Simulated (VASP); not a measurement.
Set up this calculation in VASP 6.6.1, as the native input.

| Quantity | Value |
| --- | --- |
| Task | single point |
| Functional | PBE |
| Potentials or basis | VASP PAW PBE potentials, release 64 (O, Li_sv) |
| Cutoff | 750 eV |
| k mesh | 1 × 1 × 1, shifted |
| Occupations | gaussian, width 0.01 eV |
| Spin | no spin polarisation |
| Dipole correction | no |
| Further INCAR settings | ALGO = Normal; EDIFF = 1e-06; NBANDS = 13 |

The structure of Li2O lies in POSCAR:

```
Li2O
1.0
    0.0000000000      2.2728699200      2.2728699200
    2.2728699200      0.0000000000      2.2728699200
    2.2728699200      2.2728699200      0.0000000000
O Li
1 2
Direct
    0.0000000000      0.0000000000      0.0000000000
    0.2650000000      0.2500000000      0.2400000000
    0.7500000000      0.7700000000      0.7450000000
```

One way to write it, as run:

INCAR

```
SYSTEM = Li2O
ALGO = Normal
EDIFF = 1E-6
ENCUT = 750
GGA = PE
GGA_COMPAT = .FALSE.
ISIF = 2
ISMEAR = 0
LASPH = .TRUE.
LCHARG = .FALSE.
LREAL = .FALSE.
LWAVE = .FALSE.
NBANDS = 13
NELM = 120
PREC = Accurate
SIGMA = 0.01
```

KPOINTS

```
Automatic mesh
0
Gamma
  1 1 1
  0.5 0.5 0.5
```

Potentials or basis: VASP PAW PBE potentials, release 64 (O, Li_sv).

Command:

```bash
$ cat potpaw_PBE.64/O/POTCAR potpaw_PBE.64/Li_sv/POTCAR > POTCAR
$ mpirun -np 1 vasp_std > vasp.out
```

It gave:

| Item | Value |
| --- | --- |
| Pressure | 5.0 GPa |
| Largest force | 0.283 eV/Å |
| Band gap on the k mesh | 9.73 eV, indirect (least direct gap 9.78 eV) |

Caveat: the k points lie up to 2.39 Å⁻¹ apart.

It took 2.6 s on 1 thread of Intel(R) Xeon(R) 6975P-C (Granite Rapids), on a shared host, peak memory 0.15 GiB.
